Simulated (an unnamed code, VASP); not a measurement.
**Two plane-wave programs on MgO**

```xyz
2
Lattice="3.2910 0.0000 0.0000 -1.6455 2.8501 0.0000 0.0000 0.0000 28.0000" Properties=species:S:1:pos:R:3 pbc="T T T"
Mg    0.0000    1.9001   14.5000
O     1.6455    0.9500   13.5000
```

Alike in both runs: task single point; functional LDA; k mesh 9 × 9 × 1; occupations gaussian, width 0.02 eV; no spin polarisation.

|  | VASP | unnamed code |
| --- | --- | --- |
| version | VASP 6.6.1 | unnamed code |
| potentials or method | VASP PAW LDA potentials, release 64 (Mg, O) | scalar-relativistic, plane waves, PAW |
| plane-wave cutoff (eV) | 520 | 420 |
| valence electrons in the cell | 8 | 16 |

The unnamed code gave:

* gap on the k mesh at the Fermi level (eV): 0.12
* least direct gap on the mesh (eV): 0.12
* rms of the force components (eV/Å): 2.785

Question: What did VASP give for the same quantities?

Answer: gap on the k mesh at the Fermi level (eV): 0.11; least direct gap on the mesh (eV): 0.11; rms of the force components (eV/Å): 2.804.

The unnamed code warns that its potentials were made for another functional, while VASP's fit it. LDA's correlation is that of Perdew and Zunger in VASP and of Perdew and Wang (1992) in the unnamed code. Atom by atom the forces differ by 0.019 eV/Å (rms over components). VASP's potentials hold 8 valence electrons a cell and the unnamed code's 16, so a difference there can come from the potentials and not from the codes.

How long it took:

|  | VASP | unnamed code |
| --- | --- | --- |
| wall time | not given | 5 s |
| run on | 1 core | 1 thread |
| processor | Intel Xeon Platinum 8259CL (Skylake/Cascade Lake) | Intel Xeon Platinum 8488C (Sapphire Rapids) |
| launch command | `mpirun -np 1 vasp_std > vasp.out` | `dft run input.yaml --threads 1 --pin off --max-ram 3072MiB --backend cpu --events-out ev --progress --plain --runs-dir out` |

Each run was timed once on a shared host, so it is rough. A run may also have computed things that aren't shown. The unnamed code was a development build.
